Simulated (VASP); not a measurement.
Input of a VASP 6.6.1 run:

INCAR

```
PREC = Accurate
ENCUT = 520
EDIFF = 1E-7
ISMEAR = 0
SIGMA = 0.1
LREAL = False
LASPH = True
NELM = 80
ALGO = Normal
ISIF = 2
LWAVE = False
LCHARG = False
GGA = PE
NBANDS = 30
```

The input KPOINTS:

```
regular mesh
0
Gamma
  6 6 12
```

Contents of POSCAR:

```
CdTeS4
1.0
    6.9692254989      0.0000000000      0.0000000000
   -3.4846127495      6.0355263267      0.0000000000
    0.0000000000      0.0000000000      3.3991830198
Cd Te S
1 1 4
Direct
    0.0000000000      0.0000000000      0.0000000000
    0.3333333333      0.6666666667      0.0000000000
    0.6666666667      0.3333333333      0.0000000000
    0.9872784130      0.4936392065      0.5000000000
    0.5063607935      0.4936392065      0.5000000000
    0.5063607935      0.0127215870      0.5000000000
```

Potentials or basis: VASP PAW PBE potentials, release 64 (Cd, Te, S).

The run is started by

```bash
$ cat potpaw_PBE.64/Cd/POTCAR potpaw_PBE.64/Te/POTCAR potpaw_PBE.64/S/POTCAR > POTCAR
$ mpirun -np 1 vasp_std > vasp.out
```

(1) What does it give for the pressure?

(2) What does it give for the largest force?

(3) Predict the band gap on the k mesh.

Results:

(1) -0.1 GPa.

(2) 0.011 eV/Å.

(3) zero (bands 21 and 22 overlap by 1.69 eV).

Caveat: spin-orbit coupling is left out, which moves the levels of the heavy elements.

The PBE single point behind this (6 atoms in its input) needed 2.1 min of wall time on one MPI rank of Intel Xeon 6975P-C (Granite Rapids). The host was shared, so the time is rough.
